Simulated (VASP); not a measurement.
# TlBr3 (Cmmm) in VASP: single point with PBE

Aim: the single point of TlBr3 with PBE.

Everything below comes from runs of VASP 6.6.1. Logs are shortened: lines on timing, memory, paths and dates and some standing lists are left out, and cuts for length are marked.

## 1. The cell of the first run

The structure is orthorhombic, space group Cmmm (No. 65). The conventional cell has a = 5.952 Å, b = 14.325 Å, c = 8.675 Å, α = 90.00°, β = 90.00°, γ = 90.00°. Tl (site symmetry m2m) has 6 Br at 3.32 to 3.47 Å and 3 Tl at 4.01 to 4.47 Å within 4.5 Å. Br (site symmetry m) has 2 Br at 2.56 to 3.55 Å and 3 Tl at 3.32 to 3.47 Å within 3.6 Å. Br (site symmetry m2m) has 2 Br at 2.56 Å within 3.4 Å.

The cell was generated, and may not be a known phase.

## 2. Single point, PBE

Input file INCAR:

```
PREC = Accurate
ENCUT = 520
EDIFF = 1E-6
ISMEAR = 0
SIGMA = 0.1
LREAL = F
LASPH = T
NELM = 60
ALGO = Normal
ISIF = 2
LWAVE = F
LCHARG = T
GGA = PE
LELF = T
LVHAR = T
NBANDS = 44
```

Input file KPOINTS:

```
Automatic mesh
0
Gamma
  4 4 2
```

Input file POSCAR:

```
TlBr3
1.0
    7.1625247385     -2.9760284192      0.0000000000
    7.1625247385      2.9760284192      0.0000000000
    0.0000000000      0.0000000000      8.6754004216
Tl Br
2 6
Direct
    0.1561160104      0.1561160104      0.0000000000
    0.8438839896      0.8438839896      0.0000000000
    0.3518420051      0.3518420051      0.2045438038
    0.6481579949      0.6481579949      0.2045438038
    0.3518420051      0.3518420051      0.7954561962
    0.6481579949      0.6481579949      0.7954561962
    0.3478089600      0.3478089600      0.5000000000
    0.6521910400      0.6521910400      0.5000000000
```

Potentials or basis: VASP PAW PBE potentials, release 64 (Tl_d, Br).

On the command line:

```bash
$ cat potpaw_PBE.64/Tl_d/POTCAR potpaw_PBE.64/Br/POTCAR > POTCAR
$ mpirun -np 1 vasp_std > vasp.out
```

OUTCAR:

```text
PREC = Accurate
   ENCUT = 520
   EDIFF = 1E-6
   ISMEAR = 0
   LREAL = F
   LASPH = T
   NELM = 60
   ISIF = 2
   GGA = PE

 ion  position               nearest neighbor table
   1  0.156  0.156  0.000-   3 3.32   5 3.32   4 3.47   6 3.47   4 3.47   6 3.47   2 4.01   2 4.01

   2  0.844  0.844  0.000-   4 3.32   6 3.32   3 3.47   5 3.47   3 3.47   5 3.47   1 4.01   1 4.01

   3  0.352  0.352  0.205-   7 2.56   1 3.32   2 3.47   2 3.47
   4  0.648  0.648  0.205-   8 2.56   2 3.32   1 3.47   1 3.47
   5  0.352  0.352  0.795-   7 2.56   1 3.32   2 3.47   2 3.47
   6  0.648  0.648  0.795-   8 2.56   2 3.32   1 3.47   1 3.47
   7  0.348  0.348  0.500-   3 2.56   5 2.56
   8  0.652  0.652  0.500-   4 2.56   6 2.56

  LATTYP: Found a base centered orthorhombic cell.
 ALAT       =     5.9520568384
 B/A-ratio  =     2.4067393619
 C/A-ratio  =     1.4575466359

  Lattice vectors:

 A1 = (  -7.1625247385,  -2.9760284192,   0.0000000000)
 A2 = (   7.1625247385,  -2.9760284192,   0.0000000000)
 A3 = (   0.0000000000,   0.0000000000,   8.6754004216)

Analysis of symmetry for initial positions (statically):
=====================================================================
 Subroutine PRICEL returns:
 Original cell was already a primitive cell.

 Routine SETGRP: Setting up the symmetry group for a
 base centered orthorhombic supercell.

 Subroutine GETGRP returns: Found  8 space group operations
 (whereof  8 operations were pure point group operations)
 out of a pool of  8 trial point group operations.

The static configuration has the point symmetry D_2h.

Analysis of symmetry for dynamics (positions and initial velocities):
=====================================================================
 Subroutine PRICEL returns:
 Original cell was already a primitive cell.

 Routine SETGRP: Setting up the symmetry group for a
 base centered orthorhombic supercell.

 Subroutine GETGRP returns: Found  8 space group operations
 (whereof  8 operations were pure point group operations)
 out of a pool of  8 trial point group operations.

The dynamic configuration has the point symmetry D_2h.

 Subroutine INISYM returns: Found  8 space group operations
 (whereof  8 operations are pure point group operations),
 and found     1 'primitive' translations

----------------------------------------------------------------------------------------

                                     Primitive cell

  volume of cell :     369.8475

  direct lattice vectors                    reciprocal lattice vectors
     7.162524739 -2.976028419  0.000000000     0.069807787 -0.168009148  0.000000000
     7.162524739  2.976028419  0.000000000     0.069807787  0.168009148  0.000000000
     0.000000000  0.000000000  8.675400422     0.000000000  0.000000000  0.115268455

  length of vectors
     7.756191448  7.756191448  8.675400422     0.181934606  0.181934606  0.115268455

  position of ions in fractional coordinates (direct lattice)
     0.156116010  0.156116010  0.000000000
     0.843883990  0.843883990  0.000000000
     0.351842005  0.351842005  0.204543804
     0.648157995  0.648157995  0.204543804
     0.351842005  0.351842005  0.795456196
     0.648157995  0.648157995  0.795456196
     0.347808960  0.347808960  0.500000000
     0.652191040  0.652191040  0.500000000

  ion indices of the primitive-cell ions
   primitive index   ion index
                 1           1
                 2           2
                 3           3
                 4           4
                 5           5
                 6           6
                 7           7
                 8           8

----------------------------------------------------------------------------------------

 KPOINTS: Automatic mesh

Automatic generation of k-mesh.
 Grid dimensions read from file:
 generate k-points for:    4    4    2

 Generating k-lattice:

  Cartesian coordinates                     Fractional coordinates (reciprocal lattice)
     0.017451947 -0.042002287  0.000000000     0.250000000  0.000000000  0.000000000
     0.017451947  0.042002287  0.000000000     0.000000000  0.250000000  0.000000000
     0.000000000  0.000000000  0.057634227     0.000000000  0.000000000  0.500000000

  Length of vectors
     0.045483652  0.045483652  0.057634227

  Shift w.r.t. Gamma in fractional coordinates (k-lattice)
     0.000000000  0.000000000  0.000000000

 Subroutine IBZKPT returns following result:
 ===========================================

 Found     14 irreducible k-points:

 Following reciprocal coordinates:
            Coordinates               Weight
  0.000000  0.000000  0.000000      1.000000
  0.250000  0.000000  0.000000      4.000000
  0.500000  0.000000  0.000000      2.000000
  0.250000  0.250000  0.000000      2.000000
  0.500000  0.250000  0.000000      4.000000
 -0.250000  0.250000  0.000000      2.000000
  0.500000  0.500000  0.000000      1.000000
  0.000000  0.000000  0.500000      1.000000
  0.250000  0.000000  0.500000      4.000000
  0.500000  0.000000  0.500000      2.000000
  0.250000  0.250000  0.500000      2.000000
  0.500000  0.250000  0.500000      4.000000
 -0.250000  0.250000  0.500000      2.000000
  0.500000  0.500000  0.500000      1.000000
   k-points           NKPTS =     14   k-points in BZ     NKDIM =     14   number of bands    NBANDS=     44
   number of dos      NEDOS =    301   number of ions     NIONS =      8
   total plane-waves  NPLWV = 252000
   dimension x,y,z NGX =    60 NGY =   60 NGZ =   70
   dimension x,y,z NGXF=   120 NGYF=  120 NGZF=  140
   ions per type =               2   6
   NGX,Y,Z   is equivalent  to a cutoff of  12.86, 12.86, 13.41 a.u.
   NGXF,Y,Z  is equivalent  to a cutoff of  25.72, 25.72, 26.83 a.u.
 SYSTEM =  unknown system
   PREC   = accura    normal or accurate (medium, high low for compatibility)
   ISTART =      0    job   : 0-new  1-cont  2-samecut
   ICHARG =      2    charge: 1-file 2-atom 10-const
   ISPIN  =      1    spin polarized calculation?
   LNONCOLLINEAR =      F non collinear calculations
   LSORBIT =      F    spin-orbit coupling
   LASPH  =      T    aspherical Exc in radial PAW
   ENCUT  =  520.0 eV  38.22 Ry    6.18 a.u.  14.42 14.42 16.13*2*pi/ulx,y,z
   NELM   =     60;   NELMIN=  2; NELMDL= -5     # of ELM steps
   EDIFF  = 0.1E-05   stopping-criterion for ELM
   LREAL  =      F    real-space projection
   EDIFFG = 0.1E-04   stopping-criterion for IOM
   NSW    =      0    number of steps for IOM
   IBRION =     -1    ionic relax: 0-MD 1-quasi-New 2-CG
   NFREE  =      0    steps in history (QN), initial steepest desc. (CG)
   ISIF   =      2    stress and relaxation
   ISYM   =      2    0-nonsym 1-usesym 2-fastsym
   POTIM  = 0.5000    time-step for ionic-motion
   TEBEG  =    0.0;   TEEND  =   0.0 temperature during run
   PSTRESS=    0.0 pullay stress
   NELECT =      68.0000    total number of electrons
   NUPDOWN=      -1.0000    fix difference up-down
   EMIN   =  10.00;   EMAX   =-10.00  energy-range for DOS
   EFERMI =   0.00;   METHOD = LEGACY
   ISMEAR =     0;   SIGMA  =   0.10  broadening in eV -4-tet -1-fermi 0-gaus
   EFERMI_NEDOS =   21; number of points for ismear=-14 and -15
   IALGO  =     38    algorithm
   IMIX   =      4    mixing-type and parameters
     AMIX     =   0.40;   BMIX     =  1.00
     AMIX_MAG =   1.60;   BMIX_MAG =  1.00
  volume/ion in A,a.u.               =      46.23       311.98
  Fermi-wavevector in a.u.,A,eV,Ry     =   0.930901  1.759148 11.790495  0.866577
  Thomas-Fermi vector in A             =   2.057338
   LORBIT       =      0    0 simple, 1 ext, 2 COOP (PROOUT), +10 PAW based schemes
   GGA     = PE    functional components
   LHFCALC =     F    Hartree Fock is set to
   AEXX    =    0.0000 exact exchange contribution
   IVDW    =     0    specifies the selected vdW correction
   LEPSILON=     F    determine dielectric tensor
   LRPA    =     F    only Hartree local field effects (RPA)
 non-spin polarized calculation
 Gauss-broadening in eV      SIGMA  =   0.10
  energy-cutoff  :      520.00
  volume of cell :      369.85
 maximum number of plane-waves:      9988
 NGX is ok and might be reduce to    60
   NGX = 29   NGY = 29   NGZ = 33

 number of electron      67.9999999 magnetization

 Free energy of the ion-electron system (eV)
  ---------------------------------------------------
  ext. energy  EPLUGINS =         0.00000000
  ---------------------------------------------------
  free energy    TOTEN  =       -17.50689197 eV

  energy without entropy =      -17.50689197  energy(sigma->0) =      -17.50689197

 E-fermi :  -0.6141     XC(G=0):  -6.6489

 val. band max:       -1.1034382453   @ k =  -0.2500   0.2500   0.5000
 cond. band min:      -0.0508559497   @ k =  -0.2500   0.2500   0.5000
 fundamental gap:      1.0525822956
 Fermi energy:        -0.6141453222

 k-point     1 :       0.0000    0.0000    0.0000
  band No.  band energies     occupation
      1     -15.9254      2.00000
      2     -15.8133      2.00000
      3     -14.8639      2.00000
      4     -14.7527      2.00000
      5     -13.9219      2.00000
      6     -13.8086      2.00000
[... 36 lines left out ...]
     43       4.7534      0.00000
     44       6.3014      0.00000

 k-point     2 :       0.2500    0.0000    0.0000
  band No.  band energies     occupation
      1     -15.9078      2.00000
      2     -15.8266      2.00000
      3     -14.8517      2.00000
      4     -14.7710      2.00000
      5     -13.8994      2.00000
      6     -13.8172      2.00000
[... 36 lines left out ...]
     43       5.0450      0.00000
     44       6.3497      0.00000

 k-point     3 :       0.5000    0.0000    0.0000
  band No.  band energies     occupation
      1     -15.8776      2.00000
      2     -15.8526      2.00000
      3     -14.8278      2.00000
      4     -14.8010      2.00000
      5     -13.8631      2.00000
      6     -13.8393      2.00000
[... 506 lines left out ...]
     43       5.6099      0.00000
     44       5.9155      0.00000

 k-point    14 :       0.5000    0.5000    0.5000
  band No.  band energies     occupation
      1     -15.8407      2.00000
      2     -15.7837      2.00000
      3     -15.0258      2.00000
      4     -14.9549      2.00000
      5     -13.7304      2.00000
      6     -13.6740      2.00000
[... 36 lines left out ...]
     43       5.6882      0.00000
     44       6.3462      0.00000

------------------------ aborting loop because EDIFF is reached ----------------------------------------

  FORCE on cell =-STRESS in cart. coord.  units (eV):
  Direction    XX          YY          ZZ          XY          YZ          ZX
  --------------------------------------------------------------------------------------
  -------------------------------------------------------------------------------------
  Total        0.7699216      0.0313521     -0.0238552      0.0000000      0.0000000      0.0000000
  in kB        3.3352957      0.1358171     -0.1033408      0.0000000      0.0000000      0.0000000
  external PRESSURE =       1.1225907 kB  Pullay stress =       0.0000000 kB

 VOLUME and BASIS-vectors are now :
 -----------------------------------------------------------------------------
  energy-cutoff  :      520.00
  volume of cell :      369.85
      direct lattice vectors                 reciprocal lattice vectors
     7.162524739 -2.976028419  0.000000000     0.069807787 -0.168009148  0.000000000
     7.162524739  2.976028419  0.000000000     0.069807787  0.168009148  0.000000000
     0.000000000  0.000000000  8.675400422     0.000000000  0.000000000  0.115268455

 POSITION                                       TOTAL-FORCE (eV/Angst)
 -----------------------------------------------------------------------------------
      2.23637      0.00000      0.00000        -0.011042      0.000000      0.000000
     12.08868      0.00000      0.00000         0.011042      0.000000     -0.000000
      5.04015      0.00000      1.77450         0.009023      0.000000      0.005593
      9.28490      0.00000      1.77450        -0.009023      0.000000      0.005593
      5.04015      0.00000      6.90090         0.009023      0.000000     -0.005593
      9.28490      0.00000      6.90090        -0.009023      0.000000     -0.005593
      4.98238      0.00000      4.33770        -0.012925      0.000000      0.000000
      9.34267      0.00000      4.33770         0.012925      0.000000      0.000000
 -----------------------------------------------------------------------------------
    total drift:                               -0.000000     -0.000000     -0.000000

  FREE ENERGIE OF THE ION-ELECTRON SYSTEM (eV)
  ---------------------------------------------------
  free  energy   TOTEN  =       -17.5068919706 eV

  energy  without entropy=      -17.5068919706  energy(sigma->0) =      -17.50689197
```

It took 8.3 min on 1 thread of Oxide Virtual Turin-like, shared host; peak memory 0.61 GiB.

What came out:

| Property | Result |
| --- | --- |
| Free energy | -17.5069 eV |
| Pressure | 0.1 GPa |
| Largest force | 0.013 eV/Å |
| Band gap on the k mesh | 1.05 eV |

Forces in eV/Å, atoms in the order of the input:
```
Tl  -0.011  0.000  0.000
Tl   0.011  0.000  0.000
Br   0.009  0.000  0.006
Br  -0.009  0.000  0.006
Br   0.009  0.000 -0.006
Br  -0.009  0.000 -0.006
Br  -0.013  0.000  0.000
Br   0.013  0.000  0.000
```

Stress tensor (GPa, compression positive):
```
 0.33  0.00  0.00
 0.00  0.01  0.00
 0.00  0.00 -0.01
```

Caveat: spin-orbit coupling is left out, which moves the levels of the heavy elements. A k mesh can miss the band edges.
